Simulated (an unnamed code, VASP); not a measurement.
## Two plane-wave programs on WS2

Contents of INCAR:

```
ALGO = Normal
DIPOL = 0.5 0.5 0.649
EDIFF = 1E-6
ENCUT = 400
GGA = PS
GGA_COMPAT = F
IDIPOL = 3
ISIF = 2
ISMEAR = 0
IVDW = 12
LASPH = T
LCHARG = F
LDIPOL = T
LREAL = F
LWAVE = F
NBANDS = 20
NELM = 120
NELMDL = -8
PREC = Accurate
SIGMA = 0.04
```

Contents of KPOINTS:

```
k-points
0
Gamma
  12 12 1
```

POSCAR

```
WS2
1.0
    3.1238468293      0.0000000000      0.0000000000
   -1.5619234146      2.7053307117      0.0000000000
    0.0000000000      0.0000000000     25.0476861761
S W
2 1
Direct
    0.3333333333      0.6666666667      0.5859158814
    0.3333333333      0.6666666667      0.7126242066
    1.0000000000      0.0000000000      0.6499455898
```

Input for the unnamed code:

```yaml
crystal:
  lattice:
    - [3.1238468293, 0.0, 0.0]
    - [-1.5619234146, 2.7053307117, 0.0]
    - [0.0, 0.0, 25.0476861761]
  atoms:
    - { symbol: S, position: [0.3333333333, 0.6666666667, 0.5859158814] }
    - { symbol: W, position: [1.0, 0.0, 0.6499455898] }
    - { symbol: S, position: [0.3333333333, 0.6666666667, 0.7126242066] }
basis:
  ecutwfc: 420
kpoints:
  mp_grid: { grid: [12, 12, 1] }
hamiltonian:
  xc: pbesol
  dispersion: d3bj
  pseudopotentials: { kind: paw, paw: { folder: soft_1 } }
scf:
  occupations: { method: gaussian, width: 0.04 }
  n_extra_bands: 7
  max_iter: 160
output:
  forces: true
  eigenvalues: true
  write_density: true
  write_potential: true
  elf: true
  volumetric_format: npy
efield:
  axis: 3
  dipole_correction: true
```

Alike in both runs: task single point; functional PBEsol; dispersion D3(BJ); k mesh 12 × 12 × 1; occupations gaussian, width 0.04 eV; no spin polarisation.

|  | VASP | unnamed code |
| --- | --- | --- |
| version | VASP 6.6.1 | unnamed code |
| potentials or method | VASP PAW PBE potentials, release 64 (S, W_sv), cutoff 400 eV | scalar-relativistic, plane waves, PAW |
| valence electrons in the cell | 26 | 26 |

The unnamed code gave:

```
gap on the k mesh at the Fermi level (eV) : 1.93
least direct gap on the mesh (eV)         : 2.07
rms of the force components (eV/Å)        : 0.266
```

**Question.** What did VASP give for the same quantities?

**Answer.** gap on the k mesh at the Fermi level (eV): 1.93; least direct gap on the mesh (eV): 2.08; rms of the force components (eV/Å): 0.261.

VASP's potentials were made for PBE, not for PBEsol, and the unnamed code warns of the same on its side. The unnamed code's warnings: xc potential rough in thin density.

Spin-orbit coupling is off throughout.

Run times:

- unnamed code: 7.2 s of wall time on 2 threads of an AMD EPYC 7R43 (Zen 3), started by `dft run input.yaml --threads 2 --pin off --max-ram 5120MiB --backend cpu --events-out ev --progress --plain --runs-dir out`.

Each run was timed once on a host shared with other jobs, which can slow it. A time includes anything else that the run computed. The unnamed code was a development build. These times show the scale of the cost.
